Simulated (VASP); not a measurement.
A run of VASP 6.6.1:

File INCAR:

```
SYSTEM = AlN
PREC = Accurate ; ENCUT = 600
EDIFF = 1E-6 ; ISMEAR = 0
SIGMA = 0.02 ; LREAL = .FALSE.
LASPH = .TRUE. ; NELM = 120
ALGO = Normal ; ISIF = 2
LWAVE = .FALSE. ; LCHARG = .FALSE.
GGA = PE ; NBANDS = 11
GGA_COMPAT = .FALSE.
```

File KPOINTS:

```
regular mesh
0
G
  10 10 10
  0 0 0
```

Contents of POSCAR:

```
AlN
1.0
    0.0000000000      2.2012182912      2.2012182912
    2.2012182912      0.0000000000      2.2012182912
    2.2012182912      2.2012182912      0.0000000000
Al N
1 1
Direct
    0.0000000000      0.0000000000      0.0000000000
    0.2500000000      0.2500000000      0.2500000000
```

Potentials or basis: VASP PAW PBE potentials, release 64 (Al, N).

The run is started by

```sh
$ cat potpaw_PBE.64/Al/POTCAR potpaw_PBE.64/N/POTCAR > POTCAR
$ mpirun -np 1 vasp_std > vasp.out
```

Hardware: 1 thread of Intel Xeon 8481C (shared host).

Question: How long does it take, and how much memory?

Answer: Wall time 15 s on 1 thread of Intel Xeon 8481C, on a shared host, peak memory 0.15 GiB. Counts: scf iterations 12, k points 47.
